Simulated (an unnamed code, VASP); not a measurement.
One calculation of Ag, two programs

The input INCAR:

```
PREC = Accurate ; ENCUT = 600
EDIFF = 1E-6 ; ISMEAR = -1
SIGMA = 0.1 ; LREAL = F
LASPH = T ; NELM = 80
ALGO = Normal ; ISIF = 3
LWAVE = F ; LCHARG = F
GGA = CA ; IBRION = 2
NSW = 80 ; EDIFFG = -0.01
```

Contents of KPOINTS:

```
Automatic mesh
0
Gamma
  10 10 10
```

The input POSCAR:

```
Ag
1.0
    0.0000000000      2.8449690438      2.8449690438
    2.8449690438      0.0000000000      2.8449690438
    2.8449690438      2.8449690438      0.0000000000
Ag
2
Direct
    0.1250000000      0.1250000000      0.1250000000
    0.8750000000      0.8750000000      0.8750000000
```

Input for the unnamed code:

```yaml
crystal:
  lattice:
    - [0.0, 2.8449690438, 2.8449690438]
    - [2.8449690438, 0.0, 2.8449690438]
    - [2.8449690438, 2.8449690438, 0.0]
  atoms:
    - { symbol: Ag, position: [0.125, 0.125, 0.125] }
    - { symbol: Ag, position: [0.875, 0.875, 0.875] }
hamiltonian:
  xc: lda
  pseudopotentials:
    kind: paw
    paw:
      Ag: "pseudopotentials/Ag.paw"
basis:
  ecutwfc: 420
  fft_grid_basis: typed
kpoints:
  mp_grid: { grid: [10, 10, 10], shift: [0, 0, 0] }
magnetization:
  spin_polarized: false
scf:
  occupations: { method: fermi_dirac, width: 0.1 }
relax:
  max_steps: 60
  f_tol: 0.01
  cell: {}
```

Alike in both runs: task relaxation of cell and atoms; functional LDA; k mesh 10 × 10 × 10; occupations fermi-dirac, width 0.1 eV; no spin polarisation.

|  | VASP | unnamed code |
| --- | --- | --- |
| version | VASP 6.6.1 | unnamed code |
| potentials or method | VASP PAW LDA potentials, release 64 (Ag), cutoff 600 eV | plane waves (420 eV) with PAW, scalar-relativistic |
| valence electrons in the cell | 22 | 38 |

|  | VASP | unnamed code | unnamed code less VASP |
| --- | --- | --- | --- |
| relaxed volume (Å³/atom) | 26.05 | 26.07 | +0.018 |
| relaxed cell length with the largest relative difference (Å) | 4.192 | 4.193 | +0.0010 |

LDA's correlation is that of Perdew and Zunger in VASP and of Perdew and Wang (1992) in the unnamed code. VASP's potentials hold 22 valence electrons a cell and the unnamed code's 38, so a difference there can come from the potentials and not from the codes.
